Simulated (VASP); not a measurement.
Wanted: the native input for a VASP 6.6.1 run.

```yaml
Task: single point
Functional: PBEsol
Potentials_or_basis: VASP PAW PBE potentials, release 64 (Cu, O)
Cutoff: 600 eV
k_mesh: 8 × 8 × 7
Occupations: gaussian, width 0.05 eV
Spin: collinear spin, ferromagnetic start
Starting_moments: "[0.52, 0.58] μB"
Hubbard_terms: Cu d U = 3.0 eV
Dipole_correction: no
Further_INCAR_settings: ALGO = Normal; EDIFF = 1e-06; NBANDS = 20
```

The structure of CuO lies in POSCAR:

```
CuO
1.0
    2.8363251100      0.0000000000      0.0000000000
   -1.4181625500      2.4563296000      0.0000000000
    0.0000000000      0.0000000000      2.7681127800
Cu O
1 1
Direct
    0.0000000000      0.0000000000      0.0000000000
    0.6666666667      0.3333333333      0.5000000000
```

These files were run (other wordings do the same):

INCAR

```
SYSTEM = CuO
PREC     = Accurate       ! precision mode
ENCUT    = 600            ! plane-wave cutoff, eV
EDIFF    = 1E-6           ! SCF threshold, eV
ISMEAR   = 0              ! smearing method
SIGMA    = 0.05           ! smearing width, eV
LREAL    = .False.        ! projectors in reciprocal space
LASPH    = .True.         ! aspherical terms in the spheres
NELM     = 200            ! most SCF steps
ALGO     = Normal         ! electronic algorithm
ISIF     = 2              ! what is computed and relaxed
LWAVE    = .False.        ! write WAVECAR
LCHARG   = .True.         ! write CHGCAR
ISPIN    = 2              ! spin polarisation
MAGMOM   = 0.52 0.58      ! initial moments
LORBIT   = 11             ! projections on sites
LMAXMIX  = 4              ! l up to which the mixer works
LDAU     = .True.         ! DFT+U
LDAUTYPE = 2            
LDAUL    = 2 -1           ! shell
LDAUU    = 3 0            ! U, eV
LDAUJ    = 0 0          
LDAUPRINT= 1            
GGA      = PS             ! functional
LELF     = .True.         ! ELF
LVHAR    = .True.       
NBANDS   = 20             ! bands
GGA_COMPAT= .False.
```

KPOINTS

```
Automatic mesh
0
Gamma
  8 8 7
  0 0 0
```

Potentials or basis: VASP PAW PBE potentials, release 64 (Cu, O).

Run with:

```console
$ cat potpaw_PBE.64/Cu/POTCAR potpaw_PBE.64/O/POTCAR > POTCAR
$ mpirun -np 1 vasp_std > vasp.out
```

It gave:

The pressure is -9.5 GPa, the band gap on the k mesh is zero (filled and empty bands overlap) and the net moment is 1.00 μB per cell. The site moments are Cu +0.49; O +0.47 μB and the valence electrons inside the program's atomic spheres are Cu 9.84; O 4.87.

Caveat: the stress differs along the axes, from -17 to -6 GPa; the PAW data sets were made with another functional, which shifts forces and pressure a little; a cell with one magnetic atom can't hold antiferromagnetic order, which such compounds often take.

Run time: 39 s on 1 thread of Intel Xeon 8481C, with other jobs on the host, peak memory 0.17 GiB.
